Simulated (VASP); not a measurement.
# SnO (P4/nmm) in VASP: notebook

The runs below take SnO through single point, with LDA.

Everything below comes from runs of VASP 6.6.1. Logs are shortened: lines on timing, memory, paths and dates and some standing lists are left out, and cuts for length are marked.

### 1 The cell of the first run

It takes space group P4/nmm (No. 129, tetragonal). Conventional cell: a = 4.073 Å, b = 4.073 Å, c = 4.459 Å, α = 90.00°, β = 90.00°, γ = 90.00°. Sn (site symmetry 4mm) has 4 O at 2.31 Å within 3.1 Å. Within 3.1 Å of O (site symmetry -4m2) lie 4 Sn at 2.31 Å and 4 O at 2.88 Å.

### 2 Single point, LDA (18.50 Å³/atom)

Input file INCAR:

```
  ALGO = Normal
  EDIFF = 1E-6
  ENCUT = 520
  GGA = CA
  ISIF = 2
  ISMEAR = 0
  LASPH = True
  LCHARG = False
  LREAL = False
  LWAVE = False
  NBANDS = 28
  NELM = 80
  PREC = Accurate
  SIGMA = 0.15
```

Input file KPOINTS:

```
k-points
0
Gamma
  12 12 10
```

Input file POSCAR:

```
SnO
1.0
    4.0733109372      0.0000000000      0.0000000000
    0.0000000000      4.0733109372      0.0000000000
    0.0000000000      0.0000000000      4.4590534829
Sn O
2 2
Direct
    0.0000000000      0.5000000000      0.2457459271
    0.5000000000      0.0000000000      0.7542540729
    0.0000000000      0.0000000000      0.0000000000
    0.5000000000      0.5000000000      0.0000000000
```

Potentials or basis: VASP PAW LDA potentials, release 64 (Sn_d, O).

Launch:

```console
$ cat potpaw_LDA.64/Sn_d/POTCAR potpaw_LDA.64/O/POTCAR > POTCAR
$ mpirun -np 1 vasp_std > vasp.out
```

OUTCAR:

```text
EDIFF = 1E-6
   ENCUT = 520
   GGA = CA
   ISIF = 2
   ISMEAR = 0
   LASPH = True
   LREAL = False
   NELM = 80
   PREC = Accurate

 ion  position               nearest neighbor table
   1  0.000  0.500  0.246-   3 2.31   4 2.31   3 2.31   4 2.31   2 3.62   2 3.62   2 3.62   2 3.62
                             2 3.67   2 3.67   2 3.67   2 3.67
   2  0.500  0.000  0.754-   3 2.31   4 2.31   4 2.31   3 2.31   1 3.62   1 3.62   1 3.62   1 3.62
                             1 3.67   1 3.67   1 3.67   1 3.67
   3  0.000  0.000  0.000-   1 2.31   2 2.31   1 2.31   2 2.31
   4  0.500  0.500  0.000-   1 2.31   2 2.31   2 2.31   1 2.31

  LATTYP: Found a simple tetragonal cell.
 ALAT       =     4.0733109372
 C/A-ratio  =     1.0947000000

  Lattice vectors:

 A1 = (   4.0733109372,   0.0000000000,   0.0000000000)
 A2 = (   0.0000000000,   4.0733109372,   0.0000000000)
 A3 = (   0.0000000000,   0.0000000000,   4.4590534829)

Analysis of symmetry for initial positions (statically):
=====================================================================
 Subroutine PRICEL returns:
 Original cell was already a primitive cell.

 Routine SETGRP: Setting up the symmetry group for a
 simple tetragonal supercell.

 Subroutine GETGRP returns: Found 16 space group operations
 (whereof  8 operations were pure point group operations)
 out of a pool of 16 trial point group operations.

The static configuration has the point symmetry D_2d.
 The point group associated with its full space group is D_4h.

Analysis of symmetry for dynamics (positions and initial velocities):
=====================================================================
 Subroutine PRICEL returns:
 Original cell was already a primitive cell.

 Routine SETGRP: Setting up the symmetry group for a
 simple tetragonal supercell.

 Subroutine GETGRP returns: Found 16 space group operations
 (whereof  8 operations were pure point group operations)
 out of a pool of 16 trial point group operations.

The dynamic configuration has the point symmetry D_2d.
 The point group associated with its full space group is D_4h.

 Subroutine INISYM returns: Found 16 space group operations
 (whereof  8 operations are pure point group operations),
 and found     1 'primitive' translations

----------------------------------------------------------------------------------------

                                     Primitive cell

  volume of cell :      73.9840

  direct lattice vectors                    reciprocal lattice vectors
     4.073310937  0.000000000  0.000000000     0.245500531  0.000000000  0.000000000
     0.000000000  4.073310937  0.000000000     0.000000000  0.245500531  0.000000000
     0.000000000  0.000000000  4.459053483     0.000000000  0.000000000  0.224262840

  length of vectors
     4.073310937  4.073310937  4.459053483     0.245500531  0.245500531  0.224262840

  position of ions in fractional coordinates (direct lattice)
     0.000000000  0.500000000  0.245745927
     0.500000000  0.000000000  0.754254073
     0.000000000  0.000000000  0.000000000
     0.500000000  0.500000000  0.000000000

  ion indices of the primitive-cell ions
   primitive index   ion index
                 1           1
                 2           2
                 3           3
                 4           4

----------------------------------------------------------------------------------------

 KPOINTS: k-points

Automatic generation of k-mesh.
 Grid dimensions read from file:
 generate k-points for:   12   12   10

 Generating k-lattice:

  Cartesian coordinates                     Fractional coordinates (reciprocal lattice)
     0.020458378  0.000000000  0.000000000     0.083333333  0.000000000  0.000000000
     0.000000000  0.020458378  0.000000000     0.000000000  0.083333333  0.000000000
     0.000000000  0.000000000  0.022426284     0.000000000  0.000000000  0.100000000

  Length of vectors
     0.020458378  0.020458378  0.022426284

  Shift w.r.t. Gamma in fractional coordinates (k-lattice)
     0.000000000  0.000000000  0.000000000

 Subroutine IBZKPT returns following result:
 ===========================================

 Found    168 irreducible k-points:

 Following reciprocal coordinates:
            Coordinates               Weight
  0.000000  0.000000  0.000000      1.000000
  0.083333  0.000000  0.000000      4.000000
  0.166667  0.000000  0.000000      4.000000
  0.250000  0.000000  0.000000      4.000000
  0.333333  0.000000  0.000000      4.000000
  0.416667  0.000000  0.000000      4.000000
[... 16 lines left out ...]
  0.333333  0.333333  0.000000      4.000000
  0.416667  0.333333  0.000000      8.000000
 [... further k-points ...]
   k-points           NKPTS =    168   k-points in BZ     NKDIM =    168   number of bands    NBANDS=     28
   number of dos      NEDOS =    301   number of ions     NIONS =      4
   total plane-waves  NPLWV =  32400
   dimension x,y,z NGX =    30 NGY =   30 NGZ =   36
   dimension x,y,z NGXF=    60 NGYF=   60 NGZF=   72
   ions per type =               2   2
   NGX,Y,Z   is equivalent  to a cutoff of  12.24, 12.24, 13.42 a.u.
   NGXF,Y,Z  is equivalent  to a cutoff of  24.49, 24.49, 26.84 a.u.
 SYSTEM =  unknown system
   PREC   = accura    normal or accurate (medium, high low for compatibility)
   ISTART =      0    job   : 0-new  1-cont  2-samecut
   ICHARG =      2    charge: 1-file 2-atom 10-const
   ISPIN  =      1    spin polarized calculation?
   LNONCOLLINEAR =      F non collinear calculations
   LSORBIT =      F    spin-orbit coupling
   LASPH  =      T    aspherical Exc in radial PAW
   ENCUT  =  520.0 eV  38.22 Ry    6.18 a.u.   7.57  7.57  8.29*2*pi/ulx,y,z
   NELM   =     80;   NELMIN=  2; NELMDL= -5     # of ELM steps
   EDIFF  = 0.1E-05   stopping-criterion for ELM
   LREAL  =      F    real-space projection
   EDIFFG = 0.1E-04   stopping-criterion for IOM
   NSW    =      0    number of steps for IOM
   IBRION =     -1    ionic relax: 0-MD 1-quasi-New 2-CG
   NFREE  =      0    steps in history (QN), initial steepest desc. (CG)
   ISIF   =      2    stress and relaxation
   ISYM   =      2    0-nonsym 1-usesym 2-fastsym
   POTIM  = 0.5000    time-step for ionic-motion
   TEBEG  =    0.0;   TEEND  =   0.0 temperature during run
   PSTRESS=    0.0 pullay stress
   NELECT =      40.0000    total number of electrons
   NUPDOWN=      -1.0000    fix difference up-down
   EMIN   =  10.00;   EMAX   =-10.00  energy-range for DOS
   EFERMI =   0.00;   METHOD = LEGACY
   ISMEAR =     0;   SIGMA  =   0.15  broadening in eV -4-tet -1-fermi 0-gaus
   EFERMI_NEDOS =   21; number of points for ismear=-14 and -15
   IALGO  =     38    algorithm
   IMIX   =      4    mixing-type and parameters
     AMIX     =   0.40;   BMIX     =  1.00
     AMIX_MAG =   1.60;   BMIX_MAG =  1.00
  volume/ion in A,a.u.               =      18.50       124.82
  Fermi-wavevector in a.u.,A,eV,Ry     =   1.333672  2.520274 24.200408  1.778680
  Thomas-Fermi vector in A             =   2.462512
   LORBIT       =      0    0 simple, 1 ext, 2 COOP (PROOUT), +10 PAW based schemes
   GGA     = CA    functional components
   LHFCALC =     F    Hartree Fock is set to
   AEXX    =    0.0000 exact exchange contribution
   IVDW    =     0    specifies the selected vdW correction
   LEPSILON=     F    determine dielectric tensor
   LRPA    =     F    only Hartree local field effects (RPA)
 non-spin polarized calculation
 Gauss-broadening in eV      SIGMA  =   0.15
  energy-cutoff  :      520.00
  volume of cell :       73.98
 maximum number of plane-waves:      2013
   NGX = 15   NGY = 15   NGZ = 17

 number of electron      39.9999990 magnetization

 Free energy of the ion-electron system (eV)
  ---------------------------------------------------
  ext. energy  EPLUGINS =         0.00000000
  ---------------------------------------------------
  free energy    TOTEN  =       -25.27234454 eV

  energy without entropy =      -25.27233940  energy(sigma->0) =      -25.27234197

 E-fermi :   5.7970     XC(G=0): -10.4596

 val. band max:        5.4352669599   @ k =   0.1667   0.1667   0.0000
 cond. band min:       6.0954476804   @ k =   0.5000   0.5000   0.0000
 fundamental gap:      0.6601807205
 Fermi energy:         5.7969548437

 k-point     1 :       0.0000    0.0000    0.0000
  band No.  band energies     occupation
      1     -15.5506      2.00000
      2     -15.3086      2.00000
      3     -15.3086      2.00000
      4     -15.2829      2.00000
      5     -15.2679      2.00000
      6     -15.2516      2.00000
[... 20 lines left out ...]
     27      12.8677      0.00000
     28      13.0791      0.00000

 k-point     2 :       0.0833    0.0000    0.0000
  band No.  band energies     occupation
      1     -15.5464      2.00000
      2     -15.3070      2.00000
      3     -15.3067      2.00000
      4     -15.2811      2.00000
      5     -15.2675      2.00000
      6     -15.2525      2.00000
[... 20 lines left out ...]
     27      12.8950      0.00000
     28      13.4490      0.00000

 k-point     3 :       0.1667    0.0000    0.0000
  band No.  band energies     occupation
      1     -15.5345      2.00000
      2     -15.3022      2.00000
      3     -15.3009      2.00000
      4     -15.2760      2.00000
      5     -15.2706      2.00000
      6     -15.2662      2.00000
[... 20 lines left out ...]
     27      12.9372      0.00000
     28      14.3466      0.00000

 k-point     4 :       0.2500    0.0000    0.0000
  band No.  band energies     occupation
      1     -15.5158      2.00000
      2     -15.3052      2.00000
      3     -15.2948      2.00000
      4     -15.2919      2.00000
      5     -15.2678      2.00000
      6     -15.2641      2.00000
[... 578 lines left out ...]
     27      13.6952      0.00000
     28      13.6952      0.00000

 k-point    23 :       0.3333    0.3333    0.0000
  band No.  band energies     occupation
      1     -15.4859      2.00000
      2     -15.4253      2.00000
      3     -15.2733      2.00000
      4     -15.2637      2.00000
      5     -15.2612      2.00000
      6     -15.2424      2.00000
[... 20 lines left out ...]
     27      13.2473      0.00000
     28      14.0075      0.00000

 k-point    24 :       0.4167    0.3333    0.0000
  band No.  band energies     occupation
      1     -15.4795      2.00000
      2     -15.4491      2.00000
      3     -15.2646      2.00000
      4     -15.2632      2.00000
      5     -15.2602      2.00000
      6     -15.2436      2.00000
[... 20 lines left out ...]
     27      13.4383      0.00000
     28      13.8468      0.00000

 [... further k-points ...]

------------------------ aborting loop because EDIFF is reached ----------------------------------------

  FORCE on cell =-STRESS in cart. coord.  units (eV):
  Direction    XX          YY          ZZ          XY          YZ          ZX
  --------------------------------------------------------------------------------------
  -------------------------------------------------------------------------------------
  Total       -6.2268980     -6.2268980     -1.8775053      0.0000000      0.0000000      0.0000000
  in kB     -134.8480044   -134.8480044    -40.6587436      0.0000000      0.0000000      0.0000000
  external PRESSURE =    -103.4515842 kB  Pullay stress =       0.0000000 kB

 VOLUME and BASIS-vectors are now :
 -----------------------------------------------------------------------------
  energy-cutoff  :      520.00
  volume of cell :       73.98
      direct lattice vectors                 reciprocal lattice vectors
     4.073310937  0.000000000  0.000000000     0.245500531  0.000000000  0.000000000
     0.000000000  4.073310937  0.000000000     0.000000000  0.245500531  0.000000000
     0.000000000  0.000000000  4.459053483     0.000000000  0.000000000  0.224262840

 POSITION                                       TOTAL-FORCE (eV/Angst)
 -----------------------------------------------------------------------------------
      0.00000      2.03666      1.09579         0.000000     -0.000000     -0.770934
      2.03666      0.00000      3.36326        -0.000000     -0.000000      0.770934
      0.00000      0.00000      0.00000         0.000000     -0.000000     -0.000000
      2.03666      2.03666      0.00000         0.000000      0.000000     -0.000000
 -----------------------------------------------------------------------------------
    total drift:                                0.000000      0.000000      0.000000

  FREE ENERGIE OF THE ION-ELECTRON SYSTEM (eV)
  ---------------------------------------------------
  free  energy   TOTEN  =       -25.2723445397 eV

  energy  without entropy=      -25.2723394047  energy(sigma->0) =      -25.27234197
```

Wall time 4 min (1 thread of Intel Xeon Platinum 8488C (Sapphire Rapids), shared host); peak memory 0.36 GiB.

Results:

```yaml
Free_energy: -25.2723 eV
Pressure: -10.3 GPa
Largest_force: 0.771 eV/Å
Band_gap_on_the_k_mesh: 0.66 eV (least direct gap 1.62 eV)
```

Forces in eV/Å, atoms in the order of the input:
```
Sn   0.000  0.000 -0.771
Sn   0.000  0.000  0.771
O    0.000  0.000  0.000
O    0.000  0.000  0.000
```

Stress tensor (GPa, compression positive):
```
-13.48   0.00   0.00
  0.00 -13.48   0.00
  0.00   0.00  -4.07
```

Caveat: the stress differs along the axes, from -13 to -4 GPa; semilocal functionals underestimate gaps, and a narrow one can read as zero; spin-orbit coupling is left out, which moves the levels of the heavy elements. A hybrid or GW would open this gap; LDA tends to underestimate it.

(Continued in part 2 of 2.)
